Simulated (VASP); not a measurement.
**KTaS3: relaxation of cell and atoms with PBE**

KTaS3:

```
K Ta S
1.0
     7.05827    0.00000    0.00000
     0.00000    7.05827    0.00000
     0.00000    0.00000    4.99095
K Ta S
2 2 6
Direct
  0.00000 0.50000 0.50000
  0.50000 0.00000 0.50000
  0.50000 0.50000 0.00000
  0.00000 0.00000 0.00000
  0.78631 0.28631 0.00000
  0.71369 0.78631 0.00000
  0.50000 0.50000 0.50000
  0.21369 0.71369 0.00000
  0.28631 0.21369 0.00000
  0.00000 0.00000 0.50000
```

```
Program                : VASP 6.6.1
Task                   : relaxation of cell and atoms
Functional             : PBE
Potentials or basis    : VASP PAW PBE potentials, release 64 (K_sv, Ta_pv, S)
Cutoff                 : 600 eV
k mesh                 : 4 × 4 × 4
Occupations            : gaussian, width 0.1 eV
Spin                   : no spin polarisation
Dipole correction      : no
Further INCAR settings : ALGO = Normal; EDIFF = 1e-06; IBRION = 2; EDIFFG = -0.04; NSW = 90; ISIF = 3
```

```yaml
Relaxed_volume: 22.71 Å³/atom
Relaxed_cell: a = 6.817 Å, b = 6.817 Å, c = 4.887 Å, α = 90.00°, β = 90.00°, γ = 90.00°
Space_group_after_relaxing_to_0.1_Å: P4/mbm (No. 127)
Energy_gained_by_relaxing: 44.7 meV/atom
Ionic_steps: 5
Pressure_after_relaxing: 0.2 GPa
Largest_force_after_relaxing: 0.025 eV/Å
Band_gap_on_the_k_mesh: zero (bands 38 and 39 overlap by 0.47 eV)
```

Forces in eV/Å, atoms in the order of the input:
```
K    0.000  0.000  0.000
K    0.000  0.000  0.000
Ta   0.000  0.000  0.000
Ta   0.000  0.000  0.000
S   -0.018 -0.018  0.000
S    0.018 -0.018  0.000
S    0.000  0.000  0.000
S    0.018  0.018  0.000
S   -0.018  0.018  0.000
S    0.000  0.000  0.000
```

Step by step:
| step | energy change (eV) | largest force (eV/Å) | pressure (GPa) | volume (Å³) |
| --- | --- | --- | --- | --- |
| 1 | 0.0000 | 0.2038 | -6.05 | 248.64 |
| 2 | -0.2883 | 0.0609 | 4.72 | 216.36 |
| 3 | -0.4428 | 0.0520 | 0.05 | 227.46 |
| 4 | -0.4427 | 0.0483 | 0.20 | 227.05 |
| 5 | -0.4469 | 0.0255 | 0.17 | 227.12 |

Final structure:
```
K Ta S
1.0
     6.81689    0.00000    0.00000
     0.00000    6.81689    0.00000
     0.00000    0.00000    4.88737
K Ta S
2 2 6
Direct
  0.00000 0.50000 0.50000
  0.50000 0.00000 0.50000
  0.50000 0.50000 0.00000
  0.00000 0.00000 0.00000
  0.78543 0.28543 0.00000
  0.71457 0.78543 0.00000
  0.50000 0.50000 0.50000
  0.21457 0.71457 0.00000
  0.28543 0.21457 0.00000
  0.00000 0.00000 0.50000
```

Levels at points of the mesh, in eV from the Fermi level:
| k point | band 36 | band 37 | band 38 | band 39 | band 40 | band 41 |
| --- | --- | --- | --- | --- | --- | --- |
| (0.00, 0.00, 0.00) | -0.38 | -0.38 | -0.35 | -0.31 | -0.31 | -0.20 |
| (0.50, 0.00, 0.00) | -1.47 | -0.60 | -0.60 | 1.28 | 1.28 | 1.37 |
| (0.50, 0.50, 0.00) | -0.78 | -0.75 | -0.75 | -0.23 | -0.23 | 1.81 |
| (0.00, 0.00, 0.50) | -0.20 | -0.14 | 0.17 | 0.17 | 1.86 | 2.42 |
| (0.50, 0.00, 0.50) | -0.70 | -0.41 | -0.41 | 1.74 | 1.74 | 2.45 |
| (0.50, 0.50, 0.50) | -1.72 | 0.08 | 0.08 | 1.92 | 1.92 | 2.40 |

It took 8.6 min on 1 thread of AMD EPYC 9R45 96-Core Processor (Zen 5), with other jobs on the host, peak memory 0.48 GiB.

Caveat: spin-orbit coupling is left out, which moves the levels of the heavy elements.
